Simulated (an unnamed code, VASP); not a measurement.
# Two plane-wave programs on SrAg2B2

```
CELL_PARAMETERS angstrom
3.57766 -2.07714 0.00000
3.57766 2.07714 0.00000
-2.32625 0.00000 5.95001
ATOMIC_POSITIONS crystal
Sr 0.00000 0.00000 0.50000
Ag 0.20764 0.20764 0.12140
Ag 0.79236 0.79236 0.87860
B 0.45241 0.45241 0.86283
B 0.54759 0.54759 0.13717
```

Change from the starting cell: species swapped into the CaIn2N2 type (C2/m, No. 12).

Alike in both runs: functional PBE; k mesh 6 × 6 × 4; occupations gaussian, width 0.1 eV; no spin polarisation.

The unnamed code relaxed the structure, and its values are those at the end. VASP's run is a single point on that final structure, the one shown.

|  | VASP | unnamed code |
| --- | --- | --- |
| version | VASP 6.6.1 | unnamed code |
| potentials or method | VASP PAW PBE potentials, release 64 (Sr_sv, Ag, B) | scalar-relativistic, plane waves, PAW |
| plane-wave cutoff (eV) | 520 | 420 |
| valence electrons in the cell | 38 | 54 |

```csv
,VASP,unnamed code,unnamed code less VASP
gap on the k mesh at the Fermi level (eV),none,none,-
pressure (GPa),0.1,0.0,-0.04
rms of the force components (eV/Å),0.019,0.015,-0.0041
```

A gap of «none» marks a metal or a gap that the smearing closes. With one functional, cell and mesh, what is left measures potentials, basis and numerics. VASP's potentials hold 38 valence electrons a cell and the unnamed code's 54, so a difference there can come from the potentials and not from the codes.

Run times:

- unnamed code: 9.5 s of wall time on 1 thread of an Intel Xeon Platinum 8488C (Sapphire Rapids), started by `dft run input.yaml --threads 1 --pin off --max-ram 2560MiB --backend cpu --events-out ev --progress --plain --runs-dir out`.

Each run was timed once on a shared host, so it is rough. The unnamed code's time covers its whole relaxation, of 2 steps. The unnamed code was a development build. These times show the scale of the cost.
